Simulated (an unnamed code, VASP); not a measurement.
**Yb in VASP and in the unnamed code**

```
Yb
1.0
     0.00000    2.54011    2.54011
     2.54011    0.00000    2.54011
     2.54011    2.54011    0.00000
Yb
1
Cartesian
  0.0000 0.0000 0.0000
```

Alike in both runs: task single point; functional BLYP; k mesh 17 × 17 × 17; occupations fermi-dirac, width 0.05 eV; collinear spin.

|  | VASP | unnamed code |
| --- | --- | --- |
| version | VASP 6.6.1 | unnamed code |
| potentials or method | VASP PAW PBE potentials, release 64 (Yb) | plane waves (420 eV) with PAW, scalar-relativistic |
| plane-wave cutoff (eV) | 520 | 420 |
| valence electrons in the cell | 24 | 24 |

|  | VASP | unnamed code | unnamed code less VASP |
| --- | --- | --- | --- |
| pressure (GPa) | 1.9 | 2.7 | +0.79 |
| net moment per atom (μB) | 0.00 | 0.00 | 0.000 |

VASP's potentials were made for PBE, not for BLYP. The functional is the same, so the differences come from potentials, cutoffs and numerics. The unnamed code's warnings: given moment on shells, seeded moment not kept.

Spin-orbit coupling is off throughout.
